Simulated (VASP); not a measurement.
# HoAuF4 (R3m) in VASP: single point with PBE

Aim: the single point of HoAuF4 with PBE.

Program: VASP 6.6.1. These are calculated values, not measurements. Logs are shortened: lines on timing, memory, paths and dates and some standing lists are left out, and cuts for length are marked.

## Step 1: The cell of the first run

It takes space group R3m (No. 160, trigonal). The conventional cell has a = 4.495 Å, b = 4.495 Å, c = 16.883 Å, α = 90.00°, β = 90.00°, γ = 120.00°. Ho (site symmetry 3m) has 6 F at 2.26 Å and 1 Au at 3.00 Å within 3.0 Å. Within 3.5 Å of Au (site symmetry 3m) lie 6 F at 2.62 to 2.70 Å and 1 Ho at 3.00 Å. Within 3.2 Å of F (site symmetry m) lie 6 F at 2.24 to 3.16 Å and 2 Ho at 2.26 Å and 1 Au at 2.70 Å. Within 3.5 Å of F (site symmetry 3m) lie 3 Au at 2.62 Å and 6 F at 3.04 to 3.16 Å.

The cell was built from a structure type or drawn by symmetry, and may not be a known phase.

## Step 2: Single point, PBE

Contents of INCAR:

```
SYSTEM = HoAuF4
ALGO = Normal
EDIFF = 1E-6
ENCUT = 600
GGA = PE
GGA_COMPAT = .False.
ISIF = 2
ISMEAR = 0
LASPH = .True.
LCHARG = .False.
LMAXMIX = 6
LREAL = .False.
LWAVE = .False.
NBANDS = 33
NELM = 200
PREC = Accurate
SIGMA = 0.15
```

Contents of KPOINTS:

```
k-points
0
Gamma
  3 3 3
  0 0 0
```

Contents of POSCAR:

```
HoAuF4
1.0
    2.2476795882      1.2976984153      5.6277544953
   -2.2476795882      1.2976984153      5.6277544953
    0.0000000000     -2.5953968306      5.6277544953
Ho Au F
1 1 4
Direct
    0.7273219424      0.7273219424      0.7273219424
    0.5498967712      0.5498967712      0.5498967712
    0.2424836630      0.7432554008      0.2424836630
    0.2424836630      0.2424836630      0.7432554008
    0.7432554008      0.2424836630      0.2424836630
    0.2387809797      0.2387809797      0.2387809797
```

Potentials or basis: VASP PAW PBE potentials, release 64 (Ho_3, Au, F), 4f in core.

Run with:

```bash
$ cat potpaw_PBE.64/Ho_3/POTCAR potpaw_PBE.64/Au/POTCAR potpaw_PBE.64/F/POTCAR > POTCAR
$ mpirun -np 1 vasp_std > vasp.out
```

OUTCAR:

```text
SYSTEM = HoAuF4
   EDIFF = 1E-6
   ENCUT = 600
   GGA = PE
   ISIF = 2
   ISMEAR = 0
   LASPH = .True.
   LREAL = .False.
   NELM = 200
   PREC = Accurate

 ion  position               nearest neighbor table
   1  0.727  0.727  0.727-   4 2.26   4 2.26   3 2.26   5 2.26   3 2.26   5 2.26   2 3.00   2 3.70
                             2 3.70   2 3.70
   2  0.550  0.550  0.550-   6 2.62   6 2.62   6 2.62   3 2.70   5 2.70   4 2.70   1 3.00   1 3.70
                             1 3.70   1 3.70
   3  0.242  0.743  0.242-   1 2.26   1 2.26   2 2.70
   4  0.242  0.242  0.743-   1 2.26   1 2.26   2 2.70
   5  0.743  0.242  0.242-   1 2.26   1 2.26   2 2.70
   6  0.239  0.239  0.239-   2 2.62   2 2.62   2 2.62

  LATTYP: Found a trigonal (rhomboedric) cell.
 ALAT       =     6.1973950469
 COS(alpha) =     0.7369244800

  Lattice vectors:

 A1 = (   2.2476795882,   1.2976984153,   5.6277544953)
 A2 = (  -2.2476795882,   1.2976984153,   5.6277544953)
 A3 = (   0.0000000000,  -2.5953968306,   5.6277544953)

Analysis of symmetry for initial positions (statically):
=====================================================================
 Subroutine PRICEL returns:
 Original cell was already a primitive cell.

 Routine SETGRP: Setting up the symmetry group for a
 trigonal (rhombohedral) supercell.

 Subroutine GETGRP returns: Found  6 space group operations
 (whereof  6 operations were pure point group operations)
 out of a pool of 12 trial point group operations.

The static configuration has the point symmetry C_3v.

Analysis of symmetry for dynamics (positions and initial velocities):
=====================================================================
 Subroutine PRICEL returns:
 Original cell was already a primitive cell.

 Routine SETGRP: Setting up the symmetry group for a
 trigonal (rhombohedral) supercell.

 Subroutine GETGRP returns: Found  6 space group operations
 (whereof  6 operations were pure point group operations)
 out of a pool of 12 trial point group operations.

The dynamic configuration has the point symmetry C_3v.

 Subroutine INISYM returns: Found  6 space group operations
 (whereof  6 operations are pure point group operations),
 and found     1 'primitive' translations

----------------------------------------------------------------------------------------

                                     Primitive cell

  volume of cell :      98.4906

  direct lattice vectors                    reciprocal lattice vectors
     2.247679588  1.297698415  5.627754495     0.222451635  0.128432512  0.059230255
    -2.247679588  1.297698415  5.627754495    -0.222451635  0.128432512  0.059230255
     0.000000000 -2.595396831  5.627754495     0.000000000 -0.256865023  0.059230255

  length of vectors
     6.197395047  6.197395047  6.197395047     0.263605507  0.263605507  0.263605507

  position of ions in fractional coordinates (direct lattice)
     0.727321942  0.727321942  0.727321942
     0.549896771  0.549896771  0.549896771
     0.242483663  0.743255401  0.242483663
     0.242483663  0.242483663  0.743255401
     0.743255401  0.242483663  0.242483663
     0.238780980  0.238780980  0.238780980

  ion indices of the primitive-cell ions
   primitive index   ion index
                 1           1
                 2           2
                 3           3
                 4           4
                 5           5
                 6           6

----------------------------------------------------------------------------------------

 KPOINTS: k-points

Automatic generation of k-mesh.
 Grid dimensions read from file:
 generate k-points for:    3    3    3

 Generating k-lattice:

  Cartesian coordinates                     Fractional coordinates (reciprocal lattice)
     0.074150545  0.042810837  0.019743418     0.333333333  0.000000000 -0.000000000
    -0.074150545  0.042810837  0.019743418     0.000000000  0.333333333 -0.000000000
     0.000000000 -0.085621674  0.019743418    -0.000000000 -0.000000000  0.333333333

  Length of vectors
     0.087868502  0.087868502  0.087868502

  Shift w.r.t. Gamma in fractional coordinates (k-lattice)
     0.000000000  0.000000000  0.000000000

 Subroutine IBZKPT returns following result:
 ===========================================

 Found      6 irreducible k-points:

 Following reciprocal coordinates:
            Coordinates               Weight
  0.000000  0.000000  0.000000      1.000000
  0.333333 -0.000000  0.000000      6.000000
  0.333333  0.333333  0.000000      6.000000
 -0.333333  0.333333  0.000000      6.000000
  0.333333  0.333333  0.333333      2.000000
 -0.333333  0.333333  0.333333      6.000000
   k-points           NKPTS =      6   k-points in BZ     NKDIM =      6   number of bands    NBANDS=     33
   number of dos      NEDOS =    301   number of ions     NIONS =      6
   total plane-waves  NPLWV = 125000
   dimension x,y,z NGX =    50 NGY =   50 NGZ =   50
   dimension x,y,z NGXF=   100 NGYF=  100 NGZF=  100
   ions per type =               1   1   4
   NGX,Y,Z   is equivalent  to a cutoff of  13.41, 13.41, 13.41 a.u.
   NGXF,Y,Z  is equivalent  to a cutoff of  26.83, 26.83, 26.83 a.u.
 SYSTEM =  HoAuF4
   PREC   = accura    normal or accurate (medium, high low for compatibility)
   ISTART =      0    job   : 0-new  1-cont  2-samecut
   ICHARG =      2    charge: 1-file 2-atom 10-const
   ISPIN  =      1    spin polarized calculation?
   LNONCOLLINEAR =      F non collinear calculations
   LSORBIT =      F    spin-orbit coupling
   LASPH  =      T    aspherical Exc in radial PAW
   ENCUT  =  600.0 eV  44.10 Ry    6.64 a.u.  12.38 12.38 12.38*2*pi/ulx,y,z
   NELM   =    200;   NELMIN=  2; NELMDL= -5     # of ELM steps
   EDIFF  = 0.1E-05   stopping-criterion for ELM
   LREAL  =      F    real-space projection
   EDIFFG = 0.1E-04   stopping-criterion for IOM
   NSW    =      0    number of steps for IOM
   IBRION =     -1    ionic relax: 0-MD 1-quasi-New 2-CG
   NFREE  =      0    steps in history (QN), initial steepest desc. (CG)
   ISIF   =      2    stress and relaxation
   ISYM   =      2    0-nonsym 1-usesym 2-fastsym
   POTIM  = 0.5000    time-step for ionic-motion
   TEBEG  =    0.0;   TEEND  =   0.0 temperature during run
   PSTRESS=    0.0 pullay stress
   NELECT =      48.0000    total number of electrons
   NUPDOWN=      -1.0000    fix difference up-down
   EMIN   =  10.00;   EMAX   =-10.00  energy-range for DOS
   EFERMI =   0.00;   METHOD = LEGACY
   ISMEAR =     0;   SIGMA  =   0.15  broadening in eV -4-tet -1-fermi 0-gaus
   EFERMI_NEDOS =   21; number of points for ismear=-14 and -15
   IALGO  =     38    algorithm
   IMIX   =      4    mixing-type and parameters
     AMIX     =   0.40;   BMIX     =  1.00
     AMIX_MAG =   1.60;   BMIX_MAG =  1.00
  volume/ion in A,a.u.               =      16.42       110.77
  Fermi-wavevector in a.u.,A,eV,Ry     =   1.288320  2.434572 22.582517  1.659768
  Thomas-Fermi vector in A             =   2.420281
   LORBIT       =      0    0 simple, 1 ext, 2 COOP (PROOUT), +10 PAW based schemes
   GGA     = PE    functional components
   LHFCALC =     F    Hartree Fock is set to
   AEXX    =    0.0000 exact exchange contribution
   IVDW    =     0    specifies the selected vdW correction
   LEPSILON=     F    determine dielectric tensor
   LRPA    =     F    only Hartree local field effects (RPA)
 non-spin polarized calculation
 Gauss-broadening in eV      SIGMA  =   0.15
  energy-cutoff  :      600.00
  volume of cell :       98.49
 maximum number of plane-waves:      3297
 NGX is ok and might be reduce to    50
   NGX = 25   NGY = 25   NGZ = 25

 number of electron      47.9999996 magnetization

 Free energy of the ion-electron system (eV)
  ---------------------------------------------------
  ext. energy  EPLUGINS =         0.00000000
  ---------------------------------------------------
  free energy    TOTEN  =       -27.25364262 eV

  energy without entropy =      -27.22623572  energy(sigma->0) =      -27.23993917

 E-fermi :   0.8221     XC(G=0):  -9.4499

 val. band max:        0.8031192523   @ k =   0.0000   0.0000   0.0000
 cond. band min:       1.1661617668   @ k =   0.3333  -0.0000   0.0000
 fundamental gap:      0.3630425145
 Fermi energy:         0.8220998587

 k-point     1 :       0.0000    0.0000    0.0000
  band No.  band energies     occupation
      1     -22.3910      2.00000
      2     -21.8966      2.00000
      3     -21.8966      2.00000
      4     -21.5076      2.00000
      5     -20.3970      2.00000
      6     -20.1000      2.00000
[... 25 lines left out ...]
     32       9.6732      0.00000
     33      10.8455      0.00000

 k-point     2 :       0.3333   -0.0000    0.0000
  band No.  band energies     occupation
      1     -22.9781      2.00000
      2     -22.3023      2.00000
      3     -22.2299      2.00000
      4     -20.7035      2.00000
      5     -20.3917      2.00000
      6     -19.6480      2.00000
[... 25 lines left out ...]
     32       9.5844      0.00000
     33      10.7804      0.00000

 k-point     3 :       0.3333    0.3333    0.0000
  band No.  band energies     occupation
      1     -22.9777      2.00000
      2     -22.3034      2.00000
      3     -22.2296      2.00000
      4     -20.7073      2.00000
      5     -20.3869      2.00000
      6     -19.6491      2.00000
[... 25 lines left out ...]
     32       9.1779      0.00000
     33       9.9070      0.00000

 k-point     4 :      -0.3333    0.3333    0.0000
  band No.  band energies     occupation
      1     -22.8838      2.00000
      2     -22.8757      2.00000
      3     -22.2985      2.00000
      4     -20.3918      2.00000
      5     -20.0598      2.00000
      6     -19.5806      2.00000
[... 25 lines left out ...]
     32       9.8810      0.00000
     33      10.1562      0.00000

 k-point     5 :       0.3333    0.3333    0.3333
  band No.  band energies     occupation
      1     -22.3962      2.00000
      2     -21.8965      2.00000
      3     -21.8965      2.00000
      4     -21.4997      2.00000
      5     -20.4019      2.00000
      6     -20.1000      2.00000
[... 25 lines left out ...]
     32       9.9065      0.00000
     33       9.9065      0.00000

 k-point     6 :      -0.3333    0.3333    0.3333
  band No.  band energies     occupation
      1     -22.9780      2.00000
      2     -22.3039      2.00000
      3     -22.2297      2.00000
      4     -20.7004      2.00000
      5     -20.3947      2.00000
      6     -19.6481      2.00000
[... 25 lines left out ...]
     32       9.8335      0.00000
     33      10.2865      0.00000

------------------------ aborting loop because EDIFF is reached ----------------------------------------

  FORCE on cell =-STRESS in cart. coord.  units (eV):
  Direction    XX          YY          ZZ          XY          YZ          ZX
  --------------------------------------------------------------------------------------
  -------------------------------------------------------------------------------------
  Total        0.3282387      0.3282387     -0.1442634     -0.0000000      0.0000000      0.0000000
  in kB        5.3395647      5.3395647     -2.3467781     -0.0000000      0.0000000      0.0000000
  external PRESSURE =       2.7774504 kB  Pullay stress =       0.0000000 kB

 VOLUME and BASIS-vectors are now :
 -----------------------------------------------------------------------------
  energy-cutoff  :      600.00
  volume of cell :       98.49
      direct lattice vectors                 reciprocal lattice vectors
     2.247679588  1.297698415  5.627754495     0.222451635  0.128432512  0.059230255
    -2.247679588  1.297698415  5.627754495    -0.222451635  0.128432512  0.059230255
     0.000000000 -2.595396831  5.627754495     0.000000000 -0.256865023  0.059230255

 POSITION                                       TOTAL-FORCE (eV/Angst)
 -----------------------------------------------------------------------------------
      0.00000      0.00000     12.27957        -0.000000      0.000000     -0.085215
      0.00000      0.00000      9.28405        -0.000000     -0.000000     -0.015170
     -1.12557      0.64985      6.91214         0.000620     -0.000358      0.037787
      0.00000     -1.29970      6.91214        -0.000000      0.000716      0.037787
      1.12557      0.64985      6.91214        -0.000620     -0.000358      0.037787
      0.00000      0.00000      4.03140        -0.000000     -0.000000     -0.012975
 -----------------------------------------------------------------------------------
    total drift:                                0.000000      0.000000     -0.000752

  FREE ENERGIE OF THE ION-ELECTRON SYSTEM (eV)
  ---------------------------------------------------
  free  energy   TOTEN  =       -27.2536426225 eV

  energy  without entropy=      -27.2262357220  energy(sigma->0) =      -27.23993917
```

Wall time 2 min (1 thread of Intel Xeon Platinum 8259CL at 2.50GHz (Skylake/Cascade Lake), shared host); peak memory 0.35 GiB.

What came out:

* Free energy: -27.2536 eV
* Pressure: 0.3 GPa
* Largest force: 0.085 eV/Å
* Band gap on the k mesh: zero (filled and empty bands overlap)

Forces in eV/Å, atoms in the order of the input:
```
Ho   0.000  0.000 -0.085
Au   0.000  0.000 -0.015
F    0.001  0.000  0.038
F    0.000  0.001  0.038
F   -0.001  0.000  0.038
F    0.000  0.000 -0.013
```

Stress tensor (GPa, compression positive):
```
 0.53  0.00  0.00
 0.00  0.53  0.00
 0.00  0.00 -0.23
```

Caveat: the k points lie up to 0.55 Å⁻¹ apart; spin-orbit coupling is left out, which moves the levels of the heavy elements; the 4f electrons are frozen in the core, so they carry no moment and show no levels; the run has no spin polarisation. Spin polarisation is off, so any magnetic state and its effect on volume and gap are missing.
